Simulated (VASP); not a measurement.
# Mg3Ir (P1) in VASP: single point with PBE

Aim: the single point of Mg3Ir with PBE.

All numbers are computed with VASP 6.6.1; they aren't measurements. Logs are shortened: lines on timing, memory, paths and dates and some standing lists are left out, and cuts for length are marked.

## (1) The cell of the first run

The typed cell holds 8 atoms: a = 4.618 Å, b = 4.485 Å, c = 8.471 Å, α = 87.97°, β = 90.31°, γ = 119.21°.

## (2) Single point, PBE

File INCAR:

```
SYSTEM = Mg3Ir
PREC     = Accurate       ! precision mode
ENCUT    = 520            ! plane-wave cutoff, eV
EDIFF    = 1E-6           ! SCF threshold, eV
ISMEAR   = -1             ! smearing method
SIGMA    = 0.1            ! smearing width, eV
LREAL    = .FALSE.        ! projectors in reciprocal space
LASPH    = .TRUE.         ! aspherical terms in the spheres
NELM     = 120            ! most SCF steps
ALGO     = Normal         ! electronic algorithm
ISIF     = 2              ! what is computed and relaxed
LWAVE    = .FALSE.        ! write WAVECAR
LCHARG   = .FALSE.        ! write CHGCAR
GGA      = PE             ! functional
NBANDS   = 25             ! bands
GGA_COMPAT= .FALSE.
```

File KPOINTS:

```
Automatic mesh
0
Gamma
  5 5 2
  0.5 0.5 0.5
```

File POSCAR:

```
Mg3Ir
1.0
    4.6178920000      0.0704410000     -0.0134020000
   -2.2479430000      3.8802070000      0.0810220000
   -0.0242440000      0.1552430000      8.4690550000
Mg Ir
6 2
Direct
    0.3209570000      0.6511980000      0.5611690000
    0.3784540000      0.7412200000      0.9450740000
    0.6515410000      0.3497690000      0.4160990000
    0.0219490000      0.9849210000      0.2455140000
    0.0041180000      0.0115550000      0.7337420000
    0.6818060000      0.3700670000      0.7355980000
    0.6318030000      0.3042880000      0.0886310000
    0.3257930000      0.6268240000      0.2631210000
```

Potentials or basis: VASP PAW PBE potentials, release 64 (Mg, Ir).

Command:

```console
$ cat potpaw_PBE.64/Mg/POTCAR potpaw_PBE.64/Ir/POTCAR > POTCAR
$ mpirun -np 1 vasp_std > vasp.out
```

OUTCAR:

```text
SYSTEM = Mg3Ir
   PREC = Accurate
   ENCUT = 520
   EDIFF = 1E-6
   ISMEAR = -1
   LREAL = .FALSE.
   LASPH = .TRUE.
   NELM = 120
   ISIF = 2
   GGA = PE

 ion  position               nearest neighbor table
   1  0.321  0.651  0.561-   8 2.53   3 2.80   5 2.85   6 2.91   3 2.96   6 2.96   3 2.98   5 3.06
                             5 3.14   6 3.23   2 3.28   4 3.60
   2  0.378  0.741  0.945-   7 2.56   8 2.71   7 2.96   6 2.98   5 3.08   5 3.09   6 3.22   7 3.24
                             1 3.28   6 3.35   5 3.43   4 3.52
   3  0.652  0.350  0.416-   8 2.68   6 2.71   7 2.79   1 2.80   4 2.85   4 2.95   1 2.96   1 2.98
                             8 3.01   8 3.16   4 3.26
   4  0.022  0.985  0.246-   8 2.52   8 2.60   7 2.78   8 2.81   3 2.85   3 2.95   7 3.04   7 3.07
                             3 3.26   2 3.52   1 3.60
   5  0.004  0.012  0.734-   6 2.51   6 2.67   6 2.73   1 2.85   1 3.06   2 3.08   2 3.09   1 3.14
                             2 3.43
   6  0.682  0.370  0.736-   5 2.51   5 2.67   3 2.71   5 2.73   1 2.91   1 2.96   2 2.98   7 2.99
                             2 3.22   1 3.23   2 3.35
   7  0.632  0.304  0.089-   2 2.56   4 2.78   3 2.79   8 2.91   2 2.96   8 2.99   6 2.99   4 3.04
                             4 3.07   8 3.18   2 3.24
   8  0.326  0.627  0.263-   4 2.52   1 2.53   4 2.60   3 2.68   2 2.71   4 2.81   7 2.91   7 2.99
                             3 3.01   3 3.16   7 3.18

  LATTYP: Found a triclinic cell.
 ALAT       =     4.4850661822
 B/A-ratio  =     1.0272931253
 C/A-ratio  =     1.8886036642
 COS(alpha) =     0.0289161544
 COS(beta)  =     0.0353520739
 COS(gamma) =     0.4842669671

  Lattice vectors:

 A1 = (   2.2479430000,  -3.8802070000,  -0.0810220000)
 A2 = (  -2.3699490000,  -3.9506480000,  -0.0676200000)
 A3 = (   0.0242440000,  -0.1552430000,  -8.4690550000)

Analysis of symmetry for initial positions (statically):
=====================================================================
 Subroutine PRICEL returns:
 Original cell was already a primitive cell.

 Routine SETGRP: Setting up the symmetry group for a
 triclinic supercell.

 Subroutine GETGRP returns: Found  1 space group operations
 (whereof  1 operations were pure point group operations)
 out of a pool of  2 trial point group operations.

The static configuration has the point symmetry C_1 .

Analysis of symmetry for dynamics (positions and initial velocities):
=====================================================================
 Subroutine PRICEL returns:
 Original cell was already a primitive cell.

 Routine SETGRP: Setting up the symmetry group for a
 triclinic supercell.

 Subroutine GETGRP returns: Found  1 space group operations
 (whereof  1 operations were pure point group operations)
 out of a pool of  2 trial point group operations.

The dynamic configuration has the point symmetry C_1 .

 Subroutine INISYM returns: Found  1 space group operations
 (whereof  1 operations are pure point group operations),
 and found     1 'primitive' translations

----------------------------------------------------------------------------------------

                                     Primitive cell

  volume of cell :     153.0380

  direct lattice vectors                    reciprocal lattice vectors
     4.617892000  0.070441000 -0.013402000     0.214646793  0.124387361 -0.001665637
    -2.247943000  3.880207000  0.081022000    -0.003911770  0.255550029 -0.004695588
    -0.024244000  0.155243000  8.469055000     0.000377095 -0.002247965  0.118119214

  length of vectors
     4.618448665  4.485066182  8.470512426     0.248089169  0.255623097  0.118141205

  position of ions in fractional coordinates (direct lattice)
     0.320957000  0.651198000  0.561169000
     0.378454000  0.741220000  0.945074000
     0.651541000  0.349769000  0.416099000
     0.021949000  0.984921000  0.245514000
     0.004118000  0.011555000  0.733742000
     0.681806000  0.370067000  0.735598000
     0.631803000  0.304288000  0.088631000
     0.325793000  0.626824000  0.263121000

  ion indices of the primitive-cell ions
   primitive index   ion index
                 1           1
                 2           2
                 3           3
                 4           4
                 5           5
                 6           6
                 7           7
                 8           8

----------------------------------------------------------------------------------------

 KPOINTS: Automatic mesh

Automatic generation of k-mesh.
 Grid dimensions read from file:
 generate k-points for:    5    5    2

 Generating k-lattice:

  Cartesian coordinates                     Fractional coordinates (reciprocal lattice)
     0.042929359  0.024877472 -0.000333127     0.200000000 -0.000000000 -0.000000000
    -0.000782354  0.051110006 -0.000939118     0.000000000  0.200000000  0.000000000
     0.000188547 -0.001123982  0.059059607     0.000000000  0.000000000  0.500000000

  Length of vectors
     0.049617834  0.051124619  0.059070603

  Shift w.r.t. Gamma in fractional coordinates (k-lattice)
     0.500000000  0.500000000  0.500000000

 Subroutine IBZKPT returns following result:
 ===========================================

 Found     25 irreducible k-points:

 Following reciprocal coordinates:
            Coordinates               Weight
  0.100000  0.100000  0.250000      2.000000
  0.300000  0.100000  0.250000      2.000000
  0.500000  0.100000  0.250000      2.000000
 -0.300000  0.100000  0.250000      2.000000
 -0.100000  0.100000  0.250000      2.000000
  0.100000  0.300000  0.250000      2.000000
[... 16 lines left out ...]
  0.500000 -0.100000  0.250000      2.000000
 -0.300000 -0.100000  0.250000      2.000000
   k-points           NKPTS =     25   k-points in BZ     NKDIM =     25   number of bands    NBANDS=     25
   number of dos      NEDOS =    301   number of ions     NIONS =      8
   total plane-waves  NPLWV =  82944
   dimension x,y,z NGX =    36 NGY =   36 NGZ =   64
   dimension x,y,z NGXF=    72 NGYF=   72 NGZF=  128
   ions per type =               6   2
   NGX,Y,Z   is equivalent  to a cutoff of  12.96, 13.34, 12.56 a.u.
   NGXF,Y,Z  is equivalent  to a cutoff of  25.92, 26.69, 25.12 a.u.
 SYSTEM =  Mg3Ir
   PREC   = accura    normal or accurate (medium, high low for compatibility)
   ISTART =      0    job   : 0-new  1-cont  2-samecut
   ICHARG =      2    charge: 1-file 2-atom 10-const
   ISPIN  =      1    spin polarized calculation?
   LNONCOLLINEAR =      F non collinear calculations
   LSORBIT =      F    spin-orbit coupling
   LASPH  =      T    aspherical Exc in radial PAW
   ENCUT  =  520.0 eV  38.22 Ry    6.18 a.u.   8.59  8.34 15.75*2*pi/ulx,y,z
   NELM   =    120;   NELMIN=  2; NELMDL= -5     # of ELM steps
   EDIFF  = 0.1E-05   stopping-criterion for ELM
   LREAL  =      F    real-space projection
   EDIFFG = 0.1E-04   stopping-criterion for IOM
   NSW    =      0    number of steps for IOM
   IBRION =     -1    ionic relax: 0-MD 1-quasi-New 2-CG
   NFREE  =      0    steps in history (QN), initial steepest desc. (CG)
   ISIF   =      2    stress and relaxation
   ISYM   =      2    0-nonsym 1-usesym 2-fastsym
   POTIM  = 0.5000    time-step for ionic-motion
   TEBEG  =    0.0;   TEEND  =   0.0 temperature during run
   PSTRESS=    0.0 pullay stress
   NELECT =      30.0000    total number of electrons
   NUPDOWN=      -1.0000    fix difference up-down
   EMIN   =  10.00;   EMAX   =-10.00  energy-range for DOS
   EFERMI =   0.00;   METHOD = LEGACY
   ISMEAR =    -1;   SIGMA  =   0.10  broadening in eV -4-tet -1-fermi 0-gaus
   EFERMI_NEDOS =   21; number of points for ismear=-14 and -15
   IALGO  =     38    algorithm
   IMIX   =      4    mixing-type and parameters
     AMIX     =   0.40;   BMIX     =  1.00
     AMIX_MAG =   1.60;   BMIX_MAG =  1.00
  volume/ion in A,a.u.               =      19.13       129.09
  Fermi-wavevector in a.u.,A,eV,Ry     =   0.951004  1.797136 12.305217  0.904408
  Thomas-Fermi vector in A             =   2.079433
   LORBIT       =      0    0 simple, 1 ext, 2 COOP (PROOUT), +10 PAW based schemes
   GGA     = PE    functional components
   LHFCALC =     F    Hartree Fock is set to
   AEXX    =    0.0000 exact exchange contribution
   IVDW    =     0    specifies the selected vdW correction
   LEPSILON=     F    determine dielectric tensor
   LRPA    =     F    only Hartree local field effects (RPA)
 non-spin polarized calculation
  energy-cutoff  :      520.00
  volume of cell :      153.04
 maximum number of plane-waves:      4146
 NGX is ok and might be reduce to    36
   NGX = 17   NGY = 17   NGZ = 31

 number of electron      30.0000000 magnetization

 Free energy of the ion-electron system (eV)
  ---------------------------------------------------
  ext. energy  EPLUGINS =         0.00000000
  ---------------------------------------------------
  free energy    TOTEN  =       -25.76100496 eV

  energy without entropy =      -25.62902328  energy(sigma->0) =      -25.69501412

 E-fermi :   3.6866     XC(G=0):  -9.7362

 val. band max:        3.6560903029   @ k =   0.1000   0.1000   0.2500
 cond. band min:       3.7137626007   @ k =   0.3000   0.1000   0.2500
 fundamental gap:      0.0576722978
 Fermi energy:         3.6866427125

 k-point     1 :       0.1000    0.1000    0.2500
  band No.  band energies     occupation
      1      -3.2812      2.00000
      2      -2.1870      2.00000
      3      -0.1167      2.00000
      4       0.5659      2.00000
      5       0.8204      2.00000
      6       1.1103      2.00000
[... 17 lines left out ...]
     24       9.1867      0.00000
     25       9.4044      0.00000

 k-point     2 :       0.3000    0.1000    0.2500
  band No.  band energies     occupation
      1      -2.3889      2.00000
      2      -1.3025      2.00000
      3       0.0267      2.00000
      4       0.3362      2.00000
      5       0.5024      2.00000
      6       1.1418      2.00000
[... 17 lines left out ...]
     24       9.1768      0.00000
     25       9.3715      0.00000
[... 586 lines left out ...]
     24       9.8427      0.00000
     25      10.2762      0.00000

 k-point    24 :      -0.3000   -0.1000    0.2500
  band No.  band energies     occupation
      1      -2.3371      2.00000
      2      -1.4524      2.00000
      3       0.0910      2.00000
      4       0.2860      2.00000
      5       0.9041      2.00000
      6       0.9950      2.00000
[... 17 lines left out ...]
     24       9.0208      0.00000
     25       9.9590      0.00000

 [... further k-points ...]

------------------------ aborting loop because EDIFF is reached ----------------------------------------

  FORCE on cell =-STRESS in cart. coord.  units (eV):
  Direction    XX          YY          ZZ          XY          YZ          ZX
  --------------------------------------------------------------------------------------
  -------------------------------------------------------------------------------------
  Total        1.8091005      7.3271060     -1.4341395     -1.5047904     -0.9596576      0.5889328
  in kB       18.9397432     76.7085673    -15.0142209    -15.7538758    -10.0467988      6.1656251
  external PRESSURE =      26.8780299 kB  Pullay stress =       0.0000000 kB

 VOLUME and BASIS-vectors are now :
 -----------------------------------------------------------------------------
  energy-cutoff  :      520.00
  volume of cell :      153.04
      direct lattice vectors                 reciprocal lattice vectors
     4.617892000  0.070441000 -0.013402000     0.214646793  0.124387361 -0.001665637
    -2.247943000  3.880207000  0.081022000    -0.003911770  0.255550029 -0.004695588
    -0.024244000  0.155243000  8.469055000     0.000377095 -0.002247965  0.118119214

 POSITION                                       TOTAL-FORCE (eV/Angst)
 -----------------------------------------------------------------------------------
      0.00468      2.63651      4.80103        -0.257171      0.570544      0.110111
      0.05853      3.04946      8.05887        -0.048825     -1.261567      0.412996
      2.21240      1.46767      3.54357         0.736323     -0.606742     -1.296782
     -2.11864      3.86136      2.15878        -0.950353     -0.408018     -0.844139
     -0.02475      0.15903      6.21498         0.158641      0.628757      0.388593
      2.29878      1.59816      6.25067        -0.107906     -0.823185      1.773751
      2.23143      1.23896      0.76681         0.269641      0.999012      0.276535
      0.08903      2.49600      2.27481         0.199650      0.901198     -0.821063
 -----------------------------------------------------------------------------------
    total drift:                               -0.000258      0.000309     -0.000120

  FREE ENERGIE OF THE ION-ELECTRON SYSTEM (eV)
  ---------------------------------------------------
  free  energy   TOTEN  =       -25.7610049592 eV

  energy  without entropy=      -25.6290232799  energy(sigma->0) =      -25.69501412
```

Wall time 1.8 min (1 thread of Intel Xeon (Emerald Rapids), shared host); peak memory 0.32 GiB.

What came out:

```
Free energy            : -25.7610 eV
Pressure               : 2.7 GPa
Largest force          : 1.958 eV/Å
Band gap on the k mesh : zero (bands 15 and 16 overlap by 1.34 eV)
```

Forces in eV/Å, atoms in the order of the input:
```
Mg  -0.257  0.571  0.110
Mg  -0.049 -1.262  0.413
Mg   0.736 -0.607 -1.297
Mg  -0.950 -0.408 -0.844
Mg   0.159  0.629  0.389
Mg  -0.108 -0.823  1.774
Ir   0.270  0.999  0.277
Ir   0.200  0.901 -0.821
```

Stress tensor (GPa, compression positive):
```
 1.89 -1.58  0.62
-1.58  7.67 -1.00
 0.62 -1.00 -1.50
```

Caveat: the k points lie up to 0.37 Å⁻¹ apart, too coarse for converged energies and pressures of a metal; spin-orbit coupling is left out, which moves the levels of the heavy elements; forces of over 1 eV/Å act on the atoms, so gaps and moduli don't describe the material at rest.

The gap in the log of VASP goes by the Fermi energy; the results here count the filled bands.